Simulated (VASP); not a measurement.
# Al6N in VASP: a series of runs

Al6N is run at these levels: PBE; tasks: single point.

All numbers are computed with VASP 6.6.1; they aren't measurements. Logs are shortened: lines on timing, memory, paths and dates and some standing lists are left out, and cuts for length are marked.

## Step 1: The cell of the first run

The cell holds a slab with vacuum, 14 atoms: a = 5.714 Å, b = 5.714 Å, c = 22.175 Å, α = 90.00°, β = 90.00°, γ = 90.00°.

## Step 2: Single point, PBE

INCAR

```
  ALGO = Fast
  DIPOL = 0.5 0.5 0.301
  EDIFF = 1E-6
  ENCUT = 520
  GGA = PE
  IDIPOL = 3
  ISIF = 2
  ISMEAR = 0
  LASPH = True
  LCHARG = False
  LDIPOL = True
  LREAL = False
  LWAVE = False
  NBANDS = 36
  NELM = 80
  PREC = Accurate
  SIGMA = 0.1
```

KPOINTS

```
k-points
0
Gamma
  5 5 1
```

POSCAR

```
Al6N
1.0
    5.7143028096      0.0000000000      0.0000000000
    0.0000000000      5.7143028096      0.0000000000
    0.0000000000      0.0000000000     22.1750227687
Al N
12 2
Direct
    0.2500000000      0.2500000000      0.1803831293
    0.2500000000      0.7500000000      0.1803831293
    0.7500000000      0.2500000000      0.1803831293
    0.7500000000      0.7500000000      0.1803831293
    0.0000000000      0.0000000000      0.2744094920
    0.0000000000      0.5000000000      0.2744094920
    0.5000000000      0.0000000000      0.2744094920
    0.5000000000      0.5000000000      0.2744094920
    0.2500000000      0.2500000000      0.3686590473
    0.2500000000      0.7500000000      0.3686590473
    0.7500000000      0.2500000000      0.3686590473
    0.7500000000      0.7500000000      0.3686590473
    0.4125002618      0.5000000000      0.4624582746
    0.5874997382      0.5000000000      0.4624582746
```

Potentials or basis: VASP PAW PBE potentials, release 64 (Al, N).

Started as:

```sh
> cat potpaw_PBE.64/Al/POTCAR potpaw_PBE.64/N/POTCAR > POTCAR
> mpirun -np 1 vasp_std > vasp.out
```

OUTCAR:

```text
EDIFF = 1E-6
   ENCUT = 520
   GGA = PE
   ISIF = 2
   ISMEAR = 0
   LASPH = True
   LREAL = False
   NELM = 80
   PREC = Accurate

 ion  position               nearest neighbor table
   1  0.250  0.250  0.180-   2 2.86   3 2.86   2 2.86   3 2.86   7 2.90   8 2.90   5 2.90   6 2.90

   2  0.250  0.750  0.180-   1 2.86   4 2.86   1 2.86   4 2.86   7 2.90   8 2.90   5 2.90   6 2.90

   3  0.750  0.250  0.180-   1 2.86   4 2.86   4 2.86   1 2.86   7 2.90   8 2.90   5 2.90   6 2.90
[... 15 lines left out ...]
  11  0.750  0.250  0.369-   9 2.86  12 2.86  12 2.86   9 2.86   5 2.91   6 2.91   7 2.91   8 2.91

  12  0.750  0.750  0.369-  10 2.86  11 2.86  11 2.86  10 2.86   5 2.91   6 2.91   7 2.91   8 2.91

  13  0.413  0.500  0.462-  14 1.00
  14  0.587  0.500  0.462-  13 1.00

  LATTYP: Found a simple tetragonal cell.
 ALAT       =     5.7143028096
 C/A-ratio  =     3.8806173750

  Lattice vectors:

 A1 = (   5.7143028096,   0.0000000000,   0.0000000000)
 A2 = (   0.0000000000,   5.7143028096,   0.0000000000)
 A3 = (   0.0000000000,   0.0000000000,  22.1750227687)

Analysis of symmetry for initial positions (statically):
=====================================================================
 Subroutine PRICEL returns:
 Original cell was already a primitive cell.

 Routine SETGRP: Setting up the symmetry group for a
 simple tetragonal supercell.

 Subroutine GETGRP returns: Found  4 space group operations
 (whereof  4 operations were pure point group operations)
 out of a pool of 16 trial point group operations.

The static configuration has the point symmetry C_2v.

Analysis of symmetry for dynamics (positions and initial velocities):
=====================================================================
 Subroutine PRICEL returns:
 Original cell was already a primitive cell.

 Routine SETGRP: Setting up the symmetry group for a
 simple tetragonal supercell.

 Subroutine GETGRP returns: Found  4 space group operations
 (whereof  4 operations were pure point group operations)
 out of a pool of 16 trial point group operations.

The dynamic configuration has the point symmetry C_2v.

 Subroutine INISYM returns: Found  4 space group operations
 (whereof  4 operations are pure point group operations),
 and found     1 'primitive' translations

----------------------------------------------------------------------------------------

                                     Primitive cell

  volume of cell :     724.0867

  direct lattice vectors                    reciprocal lattice vectors
     5.714302810  0.000000000  0.000000000     0.174999476  0.000000000  0.000000000
     0.000000000  5.714302810  0.000000000     0.000000000  0.174999476  0.000000000
     0.000000000  0.000000000 22.175022769     0.000000000  0.000000000  0.045095782

  length of vectors
     5.714302810  5.714302810 22.175022769     0.174999476  0.174999476  0.045095782

  position of ions in fractional coordinates (direct lattice)
     0.250000000  0.250000000  0.180383129
     0.250000000  0.750000000  0.180383129
     0.750000000  0.250000000  0.180383129
     0.750000000  0.750000000  0.180383129
     0.000000000  0.000000000  0.274409492
     0.000000000  0.500000000  0.274409492
     0.500000000  0.000000000  0.274409492
     0.500000000  0.500000000  0.274409492
     0.250000000  0.250000000  0.368659047
     0.250000000  0.750000000  0.368659047
     0.750000000  0.250000000  0.368659047
     0.750000000  0.750000000  0.368659047
     0.412500262  0.500000000  0.462458275
     0.587499738  0.500000000  0.462458275

  ion indices of the primitive-cell ions
   primitive index   ion index
                 1           1
                 2           2
                 3           3
                 4           4
                 5           5
                 6           6
                 7           7
                 8           8
                 9           9
                10          10
                11          11
                12          12
                13          13
                14          14

----------------------------------------------------------------------------------------

 KPOINTS: k-points

Automatic generation of k-mesh.
 Grid dimensions read from file:
 generate k-points for:    5    5    1

 Generating k-lattice:

  Cartesian coordinates                     Fractional coordinates (reciprocal lattice)
     0.034999895  0.000000000  0.000000000     0.200000000  0.000000000  0.000000000
     0.000000000  0.034999895  0.000000000     0.000000000  0.200000000  0.000000000
     0.000000000  0.000000000  0.045095782     0.000000000  0.000000000  1.000000000

  Length of vectors
     0.034999895  0.034999895  0.045095782

  Shift w.r.t. Gamma in fractional coordinates (k-lattice)
     0.000000000  0.000000000  0.000000000

 Subroutine IBZKPT returns following result:
 ===========================================

 Found      9 irreducible k-points:

 Following reciprocal coordinates:
            Coordinates               Weight
  0.000000  0.000000  0.000000      1.000000
  0.200000  0.000000  0.000000      2.000000
  0.000000  0.200000  0.000000      2.000000
  0.400000  0.000000  0.000000      2.000000
  0.000000  0.400000  0.000000      2.000000
  0.200000  0.200000  0.000000      4.000000
  0.400000  0.200000  0.000000      4.000000
 -0.200000  0.400000  0.000000      4.000000
  0.400000  0.400000  0.000000      4.000000
   k-points           NKPTS =      9   k-points in BZ     NKDIM =      9   number of bands    NBANDS=     36
   number of dos      NEDOS =    301   number of ions     NIONS =     14
   total plane-waves  NPLWV = 296352
   dimension x,y,z NGX =    42 NGY =   42 NGZ =  168
   dimension x,y,z NGXF=    84 NGYF=   84 NGZF=  336
   ions per type =              12   2
   NGX,Y,Z   is equivalent  to a cutoff of  12.22, 12.22, 12.59 a.u.
   NGXF,Y,Z  is equivalent  to a cutoff of  24.44, 24.44, 25.19 a.u.
 SYSTEM =  unknown system
   PREC   = accura    normal or accurate (medium, high low for compatibility)
   ISTART =      0    job   : 0-new  1-cont  2-samecut
   ICHARG =      2    charge: 1-file 2-atom 10-const
   ISPIN  =      1    spin polarized calculation?
   LNONCOLLINEAR =      F non collinear calculations
   LSORBIT =      F    spin-orbit coupling
   LASPH  =      T    aspherical Exc in radial PAW
   ENCUT  =  520.0 eV  38.22 Ry    6.18 a.u.  10.62 10.62 41.23*2*pi/ulx,y,z
   NELM   =     80;   NELMIN=  2; NELMDL= -5     # of ELM steps
   EDIFF  = 0.1E-05   stopping-criterion for ELM
   LREAL  =      F    real-space projection
   EDIFFG = 0.1E-04   stopping-criterion for IOM
   NSW    =      0    number of steps for IOM
   IBRION =     -1    ionic relax: 0-MD 1-quasi-New 2-CG
   NFREE  =      0    steps in history (QN), initial steepest desc. (CG)
   ISIF   =      2    stress and relaxation
   ISYM   =      2    0-nonsym 1-usesym 2-fastsym
   POTIM  = 0.5000    time-step for ionic-motion
   TEBEG  =    0.0;   TEEND  =   0.0 temperature during run
   PSTRESS=    0.0 pullay stress
   NELECT =      46.0000    total number of electrons
   NUPDOWN=      -1.0000    fix difference up-down
   EMIN   =  10.00;   EMAX   =-10.00  energy-range for DOS
   EFERMI =   0.00;   METHOD = LEGACY
   ISMEAR =     0;   SIGMA  =   0.10  broadening in eV -4-tet -1-fermi 0-gaus
   EFERMI_NEDOS =   21; number of points for ismear=-14 and -15
   IALGO  =     68    algorithm
   IMIX   =      4    mixing-type and parameters
     AMIX     =   0.40;   BMIX     =  1.00
     AMIX_MAG =   1.60;   BMIX_MAG =  1.00
  volume/ion in A,a.u.               =      51.72       349.03
  Fermi-wavevector in a.u.,A,eV,Ry     =   0.653227  1.234419  5.805675  0.426705
  Thomas-Fermi vector in A             =   1.723399
   LORBIT       =      0    0 simple, 1 ext, 2 COOP (PROOUT), +10 PAW based schemes
   GGA     = PE    functional components
   LHFCALC =     F    Hartree Fock is set to
   AEXX    =    0.0000 exact exchange contribution
   IVDW    =     0    specifies the selected vdW correction
   LEPSILON=     F    determine dielectric tensor
   LRPA    =     F    only Hartree local field effects (RPA)
 non-spin polarized calculation
 RMM-DIIS sequential band-by-band and
 Gauss-broadening in eV      SIGMA  =   0.10
  energy-cutoff  :      520.00
  volume of cell :      724.09
 maximum number of plane-waves:     19529
   NGX = 21   NGY = 21   NGZ = 83

 dipolmoment           0.000000      0.000000      0.000039 electrons x Angstroem

 number of electron      46.0000000 magnetization

 dipolmoment           0.000000      0.000000     -0.121162 electrons x Angstroem

 Free energy of the ion-electron system (eV)
  ---------------------------------------------------
  ext. energy  EPLUGINS =         0.00000000
  ---------------------------------------------------
  free energy    TOTEN  =       -55.29005236 eV

  energy without entropy =      -55.26818812  energy(sigma->0) =      -55.27912024

 E-fermi :  -0.4692     XC(G=0):  -3.9719

 val. band max:       -0.5120291966   @ k =   0.4000   0.2000   0.0000
 cond. band min:      -0.4630288700   @ k =  -0.2000   0.4000   0.0000
 fundamental gap:      0.0490003265
 Fermi energy:        -0.4692291195

 k-point     1 :       0.0000    0.0000    0.0000
  band No.  band energies     occupation
      1     -27.0449      2.00000
      2     -10.7859      2.00000
      3     -10.1247      2.00000
      4     -10.0870      2.00000
      5      -9.8582      2.00000
      6      -8.5052      2.00000
[... 331 lines left out ...]
     34       2.3147      0.00000
     35       2.4973      0.00000
 [bands above 35 left out]

------------------------ aborting loop because EDIFF is reached ----------------------------------------

 vacuum level on the upper side and lower side of the slab       (xc-potential included)        -0.389         0.302

  FORCE on cell =-STRESS in cart. coord.  units (eV):
  Direction    XX          YY          ZZ          XY          YZ          ZX
  --------------------------------------------------------------------------------------
  -------------------------------------------------------------------------------------
  Total       22.0402890     -5.3396974      4.2474599      0.0000000      0.0000000      0.0000000
  in kB       48.7682634    -11.8150796      9.3982997      0.0000000      0.0000000      0.0000000
  external PRESSURE =      15.4504945 kB  Pullay stress =       0.0000000 kB

 VOLUME and BASIS-vectors are now :
 -----------------------------------------------------------------------------
  energy-cutoff  :      520.00
  volume of cell :      724.09
      direct lattice vectors                 reciprocal lattice vectors
     5.714302810  0.000000000  0.000000000     0.174999476  0.000000000  0.000000000
     0.000000000  5.714302810  0.000000000     0.000000000  0.174999476  0.000000000
     0.000000000  0.000000000 22.175022769     0.000000000  0.000000000  0.045095782

 POSITION                                       TOTAL-FORCE (eV/Angst)
 -----------------------------------------------------------------------------------
      1.42858      1.42858      4.00000        -0.022032     -0.045842      0.018502
      1.42858      4.28573      4.00000        -0.022032      0.045842      0.018502
      4.28573      1.42858      4.00000         0.022032     -0.045842      0.018502
      4.28573      4.28573      4.00000         0.022032      0.045842      0.018502
      0.00000      0.00000      6.08504         0.000000      0.000000      0.025263
      0.00000      2.85715      6.08504         0.000000      0.000000     -0.062828
      2.85715      0.00000      6.08504         0.000000      0.000000     -0.096399
      2.85715      2.85715      6.08504         0.000000      0.000000      0.102991
      1.42858      1.42858      8.17502        -0.393426     -0.480560     -0.569793
      1.42858      4.28573      8.17502        -0.393426      0.480560     -0.569793
      4.28573      1.42858      8.17502         0.393426     -0.480560     -0.569793
      4.28573      4.28573      8.17502         0.393426      0.480560     -0.569793
      2.35715      2.85715     10.25502       -28.313866      0.000000      1.118068
      3.35715      2.85715     10.25502        28.313866      0.000000      1.118068
 -----------------------------------------------------------------------------------
    total drift:                                0.000000      0.000000     -0.000122

  FREE ENERGIE OF THE ION-ELECTRON SYSTEM (eV)
  ---------------------------------------------------
  free  energy   TOTEN  =       -55.2900523619 eV

  energy  without entropy=      -55.2681881226  energy(sigma->0) =      -55.27912024

 vacuum level on the upper side and lower side of the slab         3.227         3.902
```

Run time: 9.2 min. Hardware: 1 thread of Oxide Virtual Turin-like, shared host; peak memory 0.65 GiB.

Results:

| Quantity | Value |
| --- | --- |
| Free energy | -55.2901 eV |
| Largest force | 28.336 eV/Å |
| Band gap on the k mesh | zero (bands 23 and 24 overlap by 0.53 eV) |

Forces in eV/Å, atoms in the order of the input:
```
Al   -0.022  -0.046   0.019
Al   -0.022   0.046   0.019
Al    0.022  -0.046   0.019
Al    0.022   0.046   0.019
Al    0.000   0.000   0.025
Al    0.000   0.000  -0.063
Al    0.000   0.000  -0.096
Al    0.000   0.000   0.103
Al   -0.393  -0.481  -0.570
Al   -0.393   0.481  -0.570
Al    0.393  -0.481  -0.570
Al    0.393   0.481  -0.570
N   -28.314   0.000   1.118
N    28.314   0.000   1.118
```

Levels at points of the mesh, in eV from the Fermi level:
```
           k point  band 20  band 21  band 22  band 23  band 24  band 25  band 26  band 27
(0.00, 0.00, 0.00)    -0.92    -0.87    -0.83    -0.45    -0.16    -0.14    -0.09     0.12
```

Caveat: the standard files for N, O and F lose accuracy on very short bonds.

## Step 3: Single point, PBE

INCAR

```
  PREC = Accurate
  ENCUT = 520
  EDIFF = 1E-7
  ISMEAR = 0
  SIGMA = 0.1
  LREAL = False
  LASPH = True
  NELM = 100
  ALGO = Fast
  ISIF = 2
  LWAVE = False
  LCHARG = False
  LDIPOL = True
  IDIPOL = 3
  DIPOL = 0.5 0.5 0.307
  GGA = PE
  NBANDS = 36
```

KPOINTS

```
regular mesh
0
Gamma
  5 5 1
```

Edit POSCAR of step 2 so:

```diff
@@ -20,3 +20,3 @@
     0.7500000000      0.7500000000      0.3686590473
-    0.4125002618      0.5000000000      0.4624582746
-    0.5874997382      0.5000000000      0.4624582746
+    0.4125002618      0.5000000000      0.5039463943
+    0.5874997382      0.5000000000      0.5039463943
```

Potentials or basis: VASP PAW PBE potentials, release 64 (Al, N).

Started as:

```sh
> cat potpaw_PBE.64/Al/POTCAR potpaw_PBE.64/N/POTCAR > POTCAR
> mpirun -np 1 vasp_std > vasp.out
```

Run time: 9.1 min. Hardware: 1 thread of Oxide Virtual Turin-like, shared host; peak memory 0.65 GiB.

The run converged. Its results:

| Quantity | Value |
| --- | --- |
| Free energy | -56.4445 eV |
| Largest force | 26.571 eV/Å |
| Band gap on the k mesh | zero (bands 23 and 24 overlap by 0.52 eV) |

Forces in eV/Å, atoms in the order of the input:
```
Al   -0.005  -0.007   0.014
Al   -0.005   0.007   0.014
Al    0.005  -0.007   0.014
Al    0.005   0.007   0.014
Al    0.000   0.000   0.018
Al    0.000   0.000  -0.002
Al    0.000   0.000  -0.005
Al    0.000   0.000  -0.003
Al   -0.045  -0.058  -0.138
Al   -0.045   0.058  -0.138
Al    0.045  -0.058  -0.138
Al    0.045   0.058  -0.138
N   -26.570   0.000   0.243
N    26.570   0.000   0.243
```

Levels at points of the mesh, in eV from the Fermi level:
```csv
k point,band 20,band 21,band 22,band 23,band 24,band 25,band 26,band 27
"(0.00, 0.00, 0.00)",-0.77,-0.77,-0.67,-0.33,0.02,0.04,0.05,0.06
```

Caveat: the standard files for N, O and F lose accuracy on very short bonds.

## Step 4: Single point, PBE

INCAR

```
ALGO = Fast ; DIPOL = 0.5 0.5 0.293
EDIFF = 1E-7 ; ENCUT = 520
GGA = PE ; IDIPOL = 3
ISIF = 2 ; ISMEAR = 0
LASPH = True ; LCHARG = False
LDIPOL = True ; LREAL = False
LWAVE = False ; NBANDS = 36
NELM = 80 ; PREC = Accurate
SIGMA = 0.1
```

KPOINTS

```
k-points
0
Gamma
  5 5 1
```

Edit POSCAR of step 3 so:

```diff
@@ -20,3 +20,3 @@
     0.7500000000      0.7500000000      0.3686590473
-    0.4125002618      0.5000000000      0.5039463943
-    0.5874997382      0.5000000000      0.5039463943
+    0.3889628322      0.5000000000      0.4047356732
+    0.6110371678      0.5000000000      0.4047356732
```

Started as:

```sh
> cat potpaw_PBE.64/Al/POTCAR potpaw_PBE.64/N/POTCAR > POTCAR
> mpirun -np 1 vasp_std > vasp.out
```

Wall time 10 min (1 thread of Oxide Virtual Turin-like, shared host); peak memory 0.65 GiB.

The run converged. Its results:

* Free energy: -57.0038 eV
* Largest force: 4.351 eV/Å
* Band gap on the k mesh: zero (bands 23 and 24 overlap by 0.55 eV)

Forces on the atoms (eV/Å):
```
Al   0.024 -0.036  0.080
Al   0.024  0.036  0.080
Al  -0.024 -0.036  0.080
Al  -0.024  0.036  0.080
Al   0.000  0.000 -0.152
Al   0.000  0.000 -0.063
Al   0.000  0.000  0.278
Al   0.000  0.000 -0.593
Al  -1.452 -1.620 -0.601
Al  -1.452  1.620 -0.601
Al   1.452 -1.620 -0.601
Al   1.452  1.620 -0.601
N   -4.149  0.000  1.308
N    4.149  0.000  1.308
```

Levels at points of the mesh, in eV from the Fermi level:
```csv
k point,band 21,band 22,band 23,band 24,band 25,band 26
"(0.00, 0.00, 0.00)",-0.56,-0.33,-0.31,-0.24,-0.16,0.16
```

## Step 5: Single point, PBE

INCAR

```
PREC = Accurate
ENCUT = 520
EDIFF = 1E-6
ISMEAR = 0
SIGMA = 0.1
LREAL = False
LASPH = True
NELM = 100
ALGO = Fast
ISIF = 2
LWAVE = False
LCHARG = False
LDIPOL = True
IDIPOL = 3
DIPOL = 0.5 0.5 0.297
GGA = PE
NBANDS = 36
```

KPOINTS

```
regular mesh
0
Gamma
  5 5 1
```

Edit POSCAR of step 4 so:

```diff
@@ -20,3 +20,3 @@
     0.7500000000      0.7500000000      0.3686590473
-    0.3889628322      0.5000000000      0.4047356732
-    0.6110371678      0.5000000000      0.4047356732
+    0.3889628322      0.5000000000      0.4335969739
+    0.6110371678      0.5000000000      0.4335969739
```

Started as:

```sh
> cat potpaw_PBE.64/Al/POTCAR potpaw_PBE.64/N/POTCAR > POTCAR
> mpirun -np 1 vasp_std > vasp.out
```

It took 9.7 min on 1 thread of Oxide Virtual Turin-like, shared host; peak memory 0.67 GiB.

It converged, with:

* Free energy: -56.9016 eV
* Largest force: 0.735 eV/Å
* Band gap on the k mesh: zero (bands 23 and 24 overlap by 0.63 eV)

Forces in eV/Å, atoms in the order of the input:
```
Al  -0.023 -0.011 -0.028
Al  -0.023  0.011 -0.028
Al   0.023 -0.011 -0.028
Al   0.023  0.011 -0.028
Al   0.000  0.000 -0.018
Al   0.000  0.000  0.029
Al   0.000  0.000  0.113
Al   0.000  0.000  0.204
Al  -0.265 -0.167  0.313
Al  -0.265  0.167  0.313
Al   0.265 -0.167  0.313
Al   0.265  0.167  0.313
N    0.021  0.000 -0.735
N   -0.021  0.000 -0.735
```

Levels at points of the mesh, in eV from the Fermi level:
```
           k point  band 20  band 21  band 22  band 23  band 24  band 25  band 26  band 27
(0.00, 0.00, 0.00)    -1.15    -0.64    -0.40    -0.40    -0.31    -0.27     0.00     0.15
```

## Step 6: The runs side by side

```csv
cell,further INCAR settings,gap on the mesh (eV),largest force (eV/Å)
"as given, atomic positions A",ALGO = Fast; EDIFF = 1e-06; NBANDS = 36,none,28.34
"as given, atomic positions B",ALGO = Fast; EDIFF = 1e-07; NBANDS = 36,none,26.57
"as given, atomic positions C",ALGO = Fast; EDIFF = 1e-07; NBANDS = 36,none,4.35
"as given, atomic positions D",ALGO = Fast; EDIFF = 1e-06; NBANDS = 36,none,0.74
```

Alike in all rows: task single point; level PBE; potentials or basis VASP PAW PBE potentials, release 64 (Al, N); no spin polarisation; k mesh 5 × 5 × 1; cutoff (eV) 520; smearing gaussian 0.1 eV.

Caveats: the standard files for N, O and F lose accuracy on very short bonds (at least some runs).

Total energies depend on the potentials used, so only differences within one code and one set of settings carry meaning.

The gap in the log of VASP goes by the Fermi energy; the results here count the filled bands.